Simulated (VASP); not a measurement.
A run of VASP 6.6.1 is set up as follows.

The input INCAR:

```
SYSTEM = Dy3Br
ALGO = Normal ; EDIFF = 1E-6
ENCUT = 500 ; GGA = PE
GGA_COMPAT = .FALSE. ; ISIF = 2
ISMEAR = 0 ; LASPH = .TRUE.
LCHARG = .TRUE. ; LELF = .TRUE.
LMAXMIX = 6 ; LREAL = .FALSE.
LVHAR = .TRUE. ; LWAVE = .FALSE.
NBANDS = 25 ; NELM = 200
PREC = Accurate ; SIGMA = 0.1
```

File KPOINTS:

```
k-points
0
G
  6 6 2
  0 0 0
```

The input POSCAR:

```
Dy3Br
1.0
    1.9144766100     -2.6810903000      0.0000000000
    1.9144766100      2.6810903000      0.0000000000
    0.0000000000      0.0000000000     10.9568589600
Dy Br
3 1
Direct
    0.5000000000      0.5000000000      0.7467060100
    0.0000000000      0.0000000000      0.5000000000
    0.5000000000      0.5000000000      0.2532939900
    0.0000000000      0.0000000000      0.0000000000
```

Potentials or basis: VASP PAW PBE potentials, release 64 (Dy_3, Br), 4f in core.

Command:

```sh
$ cat potpaw_PBE.64/Dy_3/POTCAR potpaw_PBE.64/Br/POTCAR > POTCAR
$ mpirun -np 1 vasp_std > vasp.out
```

Q: Estimate the largest force.

A: 1.080 eV/Å.

Q: What does it give for the pressure?

A: 3.8 GPa.

Forces on the atoms (eV/Å):
```
Dy   0.000  0.000  1.080
Dy   0.000  0.000  0.000
Dy   0.000  0.000 -1.080
Br   0.000  0.000  0.000
```

Caveat: the cell stands under pressure; spin-orbit coupling is left out, which moves the levels of the heavy elements; the 4f electrons are frozen in the core, so they carry no moment and show no levels; the run has no spin polarisation; forces of over 1 eV/Å act on the atoms, so gaps and moduli don't describe the material at rest. Spin polarisation is off, so any magnetic state and its effect on volume and gap are missing.

Timing: the PBE single point behind this (4 atoms in its input) needed 46 s on one MPI rank of Intel Xeon Platinum 8488C (Sapphire Rapids). The host was shared with other jobs.
